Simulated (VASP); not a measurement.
Write the native input for VASP 6.6.1 that does the following.

```yaml
Task: single point
Functional: r2SCAN
Potentials_or_basis: VASP PAW PBE potentials, release 64 (Ga_d, N)
Cutoff: 520 eV
k_mesh: 10 × 10 × 2
Occupations: gaussian, width 0.05 eV
Spin: no spin polarisation
Dipole_correction: no
Further_INCAR_settings: ALGO = Normal; EDIFF = 1e-06; NBANDS = 66
```

The system is GaN.

```
CELL_PARAMETERS angstrom
2.24894 -2.24894 0.00000
2.24894 0.00000 -2.24894
11.99448 7.49638 7.49638
ATOMIC_POSITIONS crystal
Ga 0.73612 0.73612 0.39580
Ga 0.18057 0.18057 0.22913
Ga 0.29167 0.29167 0.56247
Ga 0.40277 0.40277 0.89580
Ga 0.84722 0.84722 0.72913
Ga 0.62502 0.62502 0.06247
N 0.37501 0.37501 0.43747
N 0.81946 0.81946 0.27080
N 0.93056 0.93056 0.60413
N 0.04166 0.04166 0.93747
N 0.48611 0.48611 0.77080
N 0.26391 0.26391 0.10413
```

The input as run:

POSCAR

```
GaN
1.0
    2.2489367689     -2.2489367689      0.0000000000
    2.2489367689      0.0000000000     -2.2489367689
   11.9944793633      7.4963809318      7.4963809318
Ga N
6 6
Direct
    0.7361201400     -0.2638798600      0.3958000000
    0.1805701400      0.1805701400      0.2291333333
    0.2916701400      0.2916701400      0.5624666667
    0.4027701400      0.4027701400      0.8958000000
   -0.1527798600     -0.1527798600      0.7291333333
    0.6250201400      0.6250201400      0.0624666667
    0.3750076400      0.3750076400      0.4374666667
    0.8194576400      0.8194576400      0.2708000000
   -0.0694423600     -0.0694423600      0.6041333333
    0.0416576400      0.0416576400      0.9374666667
   -0.5138923600     -0.5138923600      0.7708000000
    0.2639076400      0.2639076400      0.1041333333
```

INCAR.step1

```
  PREC = Accurate
  ENCUT = 520
  ISMEAR = 0
  SIGMA = 0.05
  LREAL = F
  LASPH = T
  NELM = 80
  NBANDS = 66
  GGA = PE
  ALGO = Normal
  EDIFF = 1E-4
  LWAVE = T
  LCHARG = F
```

INCAR.step2

```
  PREC = Accurate
  ENCUT = 520
  EDIFF = 1E-6
  ISMEAR = 0
  SIGMA = 0.05
  LREAL = F
  LASPH = T
  NELM = 80
  ALGO = Normal
  ISIF = 2
  LWAVE = F
  LCHARG = T
  METAGGA = R2SCAN
  LMIXTAU = T
  LELF = T
  LVHAR = T
  NBANDS = 66
  ISTART = 1
```

KPOINTS

```
Automatic mesh
0
Gamma
  10 10 2
```

Potentials or basis: VASP PAW PBE potentials, release 64 (Ga_d, N).

Launch:

```console
$ cat potpaw_PBE.64/Ga_d/POTCAR potpaw_PBE.64/N/POTCAR > POTCAR
$ cp INCAR.step1 INCAR
$ mpirun -np 1 vasp_std > vasp.out
$ cp INCAR.step2 INCAR
$ mpirun -np 1 vasp_std > vasp.out
```

Results of the run:

```yaml
Pressure: -0.6 GPa
Largest_force: 0.873 eV/Å
Band_gap_on_the_k_mesh: 1.77 eV
```

Caveat: the PAW data sets were made with another functional, which shifts forces and pressure a little.

Run time: 14 min on 1 thread of Intel(R) Xeon(R) 6975P-C (Granite Rapids), on a shared host, peak memory 0.52 GiB.
